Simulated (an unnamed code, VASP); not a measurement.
One calculation of GaAs, two programs

File INCAR:

```
PREC     = Accurate       # precision mode
ENCUT    = 510            # plane-wave cutoff, eV
EDIFF    = 1E-6           # SCF threshold, eV
ISMEAR   = -1             # smearing method
SIGMA    = 0.02           # smearing width, eV
LREAL    = False          # projectors in reciprocal space
LASPH    = True           # aspherical terms in the spheres
NELM     = 200            # most SCF steps
ALGO     = Normal         # electronic algorithm
ISIF     = 2              # what is computed and relaxed
LWAVE    = False          # write WAVECAR
LCHARG   = False          # write CHGCAR
MAGMOM   = 0 0 0 0 0 0    # initial moments
LORBIT   = 11             # projections on sites
LSORBIT  = True           # spin-orbit coupling
GGA_COMPAT= False        
LORBMOM  = True         
GGA      = PE             # functional
NBANDS   = 40             # bands
```

KPOINTS

```
regular mesh
0
Gamma
  8 8 8
```

POSCAR

```
GaAs
1.0
    0.0000000000      2.8330831922      2.8330831922
    2.8330831922      0.0000000000      2.8330831922
    2.8330831922      2.8330831922      0.0000000000
Ga As
1 1
Direct
    0.0000000000      0.0000000000      0.0000000000
    0.2500000000      0.2500000000      0.2500000000
```

Input for the unnamed code:

```yaml
crystal:
  lattice:
    - [0.0, 2.8330831922, 2.8330831922]
    - [2.8330831922, 0.0, 2.8330831922]
    - [2.8330831922, 2.8330831922, 0.0]
  atoms:
    - { symbol: Ga, position: [0.0, 0.0, 0.0] }
    - { symbol: As, position: [0.25, 0.25, 0.25] }
kpoints:
  mp_grid: { grid: [8, 8, 8] }
  band_path:
    path:
      - [0.0, 0.0, 0.0]
      - [-0.5, -0.5, 0.0]
      - [-0.375, -0.375, 0.25]
      - [-0.375, 0.0, 0.375]
      - [0.0, 0.0, 0.5]
      - [-0.5, -0.25, 0.25]
    npoints: 1
hamiltonian:
  xc: pbe
scf:
  occupations: { method: fermi_dirac, width: 0.02 }
  n_extra_bands: 8
magnetization:
  noncollinear: true
  spin_orbit: true
output:
  forces: true
  stress: true
  eigenvalues: true
  write_density: true
  write_potential: true
  elf: true
  volumetric_format: npy
```

Alike in both runs: task single point; functional PBE; k mesh 8 × 8 × 8; occupations fermi-dirac, width 0.02 eV; non-collinear spin, spin-orbit coupling.

```csv
,VASP,unnamed code
version,VASP 6.6.1,unnamed code
potentials or method,"VASP PAW PBE potentials, release 64 (Ga_d, As_d)","plane waves, PAW"
plane-wave cutoff (eV),510,420
valence electrons in the cell,28,28
```

The unnamed code gave:

```
pressure (GPa) : 2.8
```

Which values does VASP return?

Pressure (GPa): 2.7.

Cost of the runs:

- unnamed code: 3.8 s of wall time on 2 threads (processor not recorded), started by `dft run input.yaml --threads 2 --pin off --max-ram 2211MiB --backend cpu --events-out ev --progress --plain --runs-dir out`.

Each time is that of a single run on a host shared with other jobs, which can slow it. A run may also have computed things that aren't shown. The unnamed code was a development build. These times show the scale of the cost.
